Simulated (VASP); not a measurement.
Wanted: the native input for a VASP 6.6.1 run.

- Task: single point
- Functional: LDA
- Potentials or basis: VASP PAW LDA potentials, release 64 (Si, C)
- Cutoff: 600 eV
- k mesh: 10 × 10 × 10
- Occupations: gaussian, width 0.01 eV
- Spin: no spin polarisation
- Dipole correction: no
- Further INCAR settings: ALGO = Normal; EDIFF = 1e-06; NBANDS = 11

The structure of SiC lies in POSCAR:

```
SiC
1.0
    0.0000000000      2.1563673967      2.1969514756
    2.1563673967      0.0000000000      2.1969514756
    2.1563673967      2.1563673967      0.0000000000
Si C
1 1
Direct
    0.0000000000      0.0000000000      0.0000000000
    0.2500000000      0.2500000000      0.2500000000
```

The input as run:

INCAR

```
SYSTEM = SiC
PREC     = Accurate       ! precision mode
ENCUT    = 600            ! plane-wave cutoff, eV
EDIFF    = 1E-6           ! SCF threshold, eV
ISMEAR   = 0              ! smearing method
SIGMA    = 0.01           ! smearing width, eV
LREAL    = .FALSE.        ! projectors in reciprocal space
LASPH    = .TRUE.         ! aspherical terms in the spheres
NELM     = 120            ! most SCF steps
ALGO     = Normal         ! electronic algorithm
ISIF     = 2              ! what is computed and relaxed
LWAVE    = .FALSE.        ! write WAVECAR
LCHARG   = .FALSE.        ! write CHGCAR
NBANDS   = 11             ! bands
GGA_COMPAT= .FALSE.
```

KPOINTS

```
regular mesh
0
G
  10 10 10
  0 0 0
```

Potentials or basis: VASP PAW LDA potentials, release 64 (Si, C).

The run is started by

```console
$ cat potpaw_LDA.64/Si/POTCAR potpaw_LDA.64/C/POTCAR > POTCAR
$ mpirun -np 1 vasp_std > vasp.out
```

Results of the run:

```json
{
  "Pressure": "-1.4 GPa",
  "Band gap on the k mesh": "1.19 eV (least direct gap 4.49 eV)"
}
```

Caveat: the stress differs along the axes, from -5 to 0 GPa.

It took 33 s on 1 thread of Intel Xeon 8481C (shared host), peak memory 0.14 GiB.
